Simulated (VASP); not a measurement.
Write the native input for VASP 6.6.1 that does the following.

* Task: single point
* Functional: PBE
* Dispersion: D3(BJ)
* Potentials or basis: VASP PAW PBE potentials, release 64 (W_sv, Se)
* Cutoff: 520 eV
* k mesh: 9 × 9 × 4
* Occupations: gaussian, width 0.05 eV
* Spin: no spin polarisation
* Dipole correction: no
* Further INCAR settings: ALGO = Normal; EDIFF = 1e-07; NBANDS = 20

The structure of WSe2 lies in POSCAR:

```
WSe2
1.0
    3.4921195507      0.0000000000      0.0000000000
   -1.7460597753      2.4563272967      0.0000000000
    0.0000000000      0.0000000000      7.4960124464
W Se
1 2
Direct
    0.0000000000      0.0000000000      0.0000000000
    0.3333333333      0.6666666667      0.2405528385
    0.3333333333      0.6666666667      0.7594471615
```

This cell differs from its parent crystal: strain +e along x and -e along y +0.1000, strain +e along z and -e/2 along x and y +0.0700.

These files were run (other wordings do the same):

INCAR

```
SYSTEM = WSe2
PREC = Accurate ; ENCUT = 520
EDIFF = 1E-7 ; ISMEAR = 0
SIGMA = 0.05 ; LREAL = .False.
LASPH = .True. ; NELM = 60
ALGO = Normal ; ISIF = 2
LWAVE = .False. ; LCHARG = .False.
GGA = PE ; IVDW = 12
NBANDS = 20
```

KPOINTS

```
regular mesh
0
Gamma
  9 9 4
  0 0 0
```

Potentials or basis: VASP PAW PBE potentials, release 64 (W_sv, Se).

Run with:

```sh
$ cat potpaw_PBE.64/W_sv/POTCAR potpaw_PBE.64/Se/POTCAR > POTCAR
$ mpirun -np 1 vasp_std > vasp.out
```

Results of the run:

| Item | Value |
| --- | --- |
| Pressure | 4.5 GPa |
| Largest force | 1.492 eV/Å |
| Band gap on the k mesh | 0.34 eV (least direct gap 0.71 eV) |
| Dispersion energy per atom | -0.440 eV |

Caveat: the cell differs from its parent crystal (strain +e along x and -e along y +0.1000, strain +e along z and -e/2 along x and y +0.0700); the stress differs along the axes, from -9 to 27 GPa; spin-orbit coupling is left out, which moves the levels of the heavy elements; forces of over 1 eV/Å act on the atoms, so gaps and moduli don't describe the material at rest.

Wall time 70 s on 1 thread of AMD EPYC 7R13 Processor (Zen 3) (shared host), peak memory 0.22 GiB.
